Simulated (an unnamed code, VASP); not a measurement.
**InP in VASP and in the unnamed code**

```xyz
2
Lattice="0.0147 2.9305 2.9305 2.9452 0.0000 2.9452 2.9305 2.9305 0.0147" Properties=species:S:1:pos:R:3 pbc="T T T"
In    0.0000    0.0000    0.0000
P     4.4177    4.3957    4.4177
```

Change from the starting cell: strain +0.0100 x Voigt [0, 0, 0, 0, 1, 0], atoms carried along.

Alike in both runs: task single point; functional LDA; k mesh 4 × 4 × 4; occupations gaussian, width 0.05 eV; no spin polarisation.

```csv
,VASP,unnamed code
version,VASP 6.6.1,unnamed code
potentials or method,"VASP PAW LDA potentials, release 64 (In_d, P), cutoff 500 eV","scalar-relativistic, plane waves, PAW"
valence electrons in the cell,18,18
```

VASP gave:

| Quantity | Value |
| --- | --- |
| gap on the k mesh at the Fermi level (eV) | 0.47 |
| least direct gap on the mesh (eV) | 0.47 |
| pressure (GPa) | -1.0 |
| traceless stress, the component that is largest in VASP (GPa) | -0.67 |
| rms of the force components (eV/Å) | 0.043 |

Task: Which values does the unnamed code return?

Result: gap on the k mesh at the Fermi level (eV): 0.45; least direct gap on the mesh (eV): 0.45; pressure (GPa): -1.0; traceless stress, the component that is largest in VASP (GPa): -0.67; rms of the force components (eV/Å): 0.043.

LDA's correlation is that of Perdew and Zunger in VASP and of Perdew and Wang (1992) in the unnamed code. Atom by atom the forces differ by 0.000 eV/Å (rms over components).

The k mesh is coarse, so the values compare programs but aren't converged.

Run times:

- unnamed code: 3.5 s of wall time on 1 thread of an Intel Xeon at 2.5 GHz (Skylake/Cascade Lake), started by `dft run input.yaml --threads 1 --pin off --max-ram 2560MiB --backend cpu --events-out ev --progress --plain --runs-dir out`.

Each run was timed once on a host shared with other jobs, which can slow it. A time includes anything else that the run computed. The unnamed code was a development build.
